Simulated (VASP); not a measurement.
Write the native input for VASP 6.6.1 that does the following.

```yaml
Task: single point
Functional: r2SCAN
Potentials_or_basis: VASP PAW PBE potentials, release 64 (Hf_pv, O, Fe)
Cutoff: 520 eV
k_mesh: 9 × 9 × 5
Occupations: fermi-dirac, width 0.1 eV
Spin: no spin polarisation
Dipole_correction: no
Further_INCAR_settings: ALGO = Normal; EDIFF = 1e-06; NBANDS = 59
```

HfFe6O6:

```
Hf O Fe
1.0
     4.42646    0.00000    0.00000
    -2.21323    3.83343    0.00000
     0.00000    0.00000    7.06023
Hf O Fe
1 6 6
Direct
  0.00000 0.00000 0.00000
  0.33330 0.66670 0.50000
  0.66660 0.33330 0.50000
  0.33330 0.66670 0.00000
  0.66660 0.33330 0.00000
  0.00000 0.00000 0.34100
  0.00000 0.00000 0.65900
  0.50000 0.00000 0.24800
  0.50000 0.50000 0.24800
  0.00000 0.50000 0.24800
  0.00000 0.50000 0.75200
  0.50000 0.50000 0.75200
  0.50000 0.00000 0.75200
```

The input as run:

POSCAR

```
HfFe6O6
1.0
    4.4264640000      0.0000000000      0.0000000000
   -2.2132320000      3.8334330000      0.0000000000
    0.0000000000      0.0000000000      7.0602330000
Hf O Fe
1 6 6
Direct
    0.0000000000      0.0000000000      0.0000000000
    0.3333000000      0.6667000000      0.5000000000
    0.6666000000      0.3333000000      0.5000000000
    0.3333000000      0.6667000000      0.0000000000
    0.6666000000      0.3333000000      0.0000000000
    0.0000000000      0.0000000000      0.3410000000
    0.0000000000      0.0000000000      0.6590000000
    0.5000000000      0.0000000000      0.2480000000
    0.5000000000      0.5000000000      0.2480000000
    0.0000000000      0.5000000000      0.2480000000
    0.0000000000      0.5000000000      0.7520000000
    0.5000000000      0.5000000000      0.7520000000
    0.5000000000      0.0000000000      0.7520000000
```

INCAR.step1

```
ALGO = Normal ; EDIFF = 1E-4
ENCUT = 520 ; GGA = PE
ISMEAR = -1 ; LASPH = T
LCHARG = F ; LREAL = F
LWAVE = T ; NBANDS = 59
NELM = 100 ; PREC = Accurate
SIGMA = 0.1
```

INCAR.step2

```
ALGO = Normal ; EDIFF = 1E-6
ENCUT = 520 ; ISIF = 2
ISMEAR = -1 ; ISTART = 1
LASPH = T ; LCHARG = T
LELF = T ; LMIXTAU = T
LREAL = F ; LVHAR = T
LWAVE = F ; METAGGA = R2SCAN
NBANDS = 59 ; NELM = 100
PREC = Accurate ; SIGMA = 0.1
```

KPOINTS

```
k-points
0
Gamma
  9 9 5
```

Potentials or basis: VASP PAW PBE potentials, release 64 (Hf_pv, O, Fe).

Launch:

```bash
$ cat potpaw_PBE.64/Hf_pv/POTCAR potpaw_PBE.64/O/POTCAR potpaw_PBE.64/Fe/POTCAR > POTCAR
$ cp INCAR.step1 INCAR
$ mpirun -np 1 vasp_std > vasp.out
$ cp INCAR.step2 INCAR
$ mpirun -np 1 vasp_std > vasp.out
```

Results of the run:

```json
{
  "Pressure": "3.3 GPa",
  "Largest force": "4.502 eV/Å",
  "Band gap on the k mesh": "zero (bands 47 and 48 overlap by 0.44 eV)"
}
```

Caveat: the stress differs along the axes, from -27 to 18 GPa; the PAW data sets were made with another functional, which shifts forces and pressure a little; spin-orbit coupling is left out, which moves the levels of the heavy elements; the run has no spin polarisation; semilocal functionals often make such compounds metallic where correlation or magnetic order opens a gap, which also shifts bond lengths.

Wall time 71 min on 1 thread of Oxide Virtual Turin-like Processor (shared host), peak memory 0.53 GiB.
